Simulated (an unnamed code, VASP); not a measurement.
## Two plane-wave programs on PbF2

The input POSCAR:

```
PbF2
1.0
    0.0000000000      2.9458082836      2.9458082836
    3.0011894793      0.0000000000      2.9458082836
    3.0011894793      2.9458082836      0.0000000000
Pb F
1 2
Direct
    0.0000000000      0.0000000000      0.0000000000
    0.2500000000      0.2500000000      0.2500000000
    0.7500000000      0.7500000000      0.7500000000
```

INCAR.step1

```
SYSTEM = PbF2
ALGO = Normal
EDIFF = 1E-5
ENCUT = 660
GGA = PE
GGA_COMPAT = .False.
ISMEAR = 0
LASPH = .True.
LCHARG = .False.
LREAL = .False.
LWAVE = .True.
NBANDS = 21
NELM = 120
PREC = Accurate
SIGMA = 0.01
```

The input INCAR.step2:

```
SYSTEM = PbF2
ALGO = Normal
EDIFF = 1E-6
ENCUT = 660
GGA_COMPAT = .False.
ISIF = 2
ISMEAR = 0
ISTART = 1
LASPH = .True.
LCHARG = .False.
LMIXTAU = .True.
LREAL = .False.
LWAVE = .False.
METAGGA = R2SCAN
NBANDS = 21
NELM = 120
PREC = Accurate
SIGMA = 0.01
```

The input KPOINTS:

```
k-points
0
Gamma
  8 8 8
  0 0 0
```

Input for the unnamed code:

```yaml
crystal:
  lattice:
    - [0.0, 2.9458082836, 2.9458082836]
    - [3.0011894793, 0.0, 2.9458082836]
    - [3.0011894793, 2.9458082836, 0.0]
  atoms:
    - { symbol: Pb, position: [0.0, 0.0, 0.0] }
    - { symbol: F, position: [0.25, 0.25, 0.25] }
    - { symbol: F, position: [0.75, 0.75, 0.75] }
kpoints:
  mp_grid: { grid: [8, 8, 8] }
  band_path:
    path:
      - [0.0, 0.0, 0.0]
      - [0.5, 0.0, 0.5]
      - [0.625, 0.25, 0.625]
      - [0.375, 0.375, 0.75]
      - [0.5, 0.5, 0.5]
      - [0.5, 0.25, 0.75]
      - [0.21875, 0.489583, -0.28125]
    npoints: 1
hamiltonian:
  xc: r2scan
scf:
  occupations: { method: fixed }
  n_extra_bands: 4
output:
  forces: true
  stress: true
  eigenvalues: true
```

Change from the starting cell: uniaxial_x strain +1.9%.

Alike in both runs: task single point; functional r2SCAN; k mesh 8 × 8 × 8; no spin polarisation.

|  | VASP | unnamed code |
| --- | --- | --- |
| version | VASP 6.6.1 | unnamed code |
| potentials or method | VASP PAW PBE potentials, release 64 (Pb_d, F) | plane waves, PAW |
| plane-wave cutoff (eV) | 660 | 500 |
| occupations | gaussian, width 0.01 eV | fixed |
| valence electrons in the cell | 28 | 28 |

```csv
,VASP,unnamed code,unnamed code less VASP
gap on the k mesh at the Fermi level (eV),4.89,4.89,-0.003
pressure (GPa),-0.4,-0.3,+0.16
"traceless stress, the component that is largest in VASP (GPa)",-0.67,-0.68,-0.005
```

VASP's potentials were made for PBE, not for r2SCAN.

Neither program's run includes spin-orbit coupling.

How long it took:

|  | unnamed code | VASP |
| --- | --- | --- |
| wall time | 2.6 s | not given |
| run on | 4 threads | 1 core |
| processor | Arm Neoverse V1 | Intel Xeon 6975P-C (Granite Rapids) |
| launch command | `dft run input.yaml --threads 4 --pin off --max-ram 5529MiB --backend cpu --events-out ev --progress --plain --runs-dir out` | `mpirun -np 1 vasp_std > vasp.out` |

Each run was timed once on a shared host, so it is rough. A time includes anything else that the run computed. The unnamed code was a development build. These times show the scale of the cost.
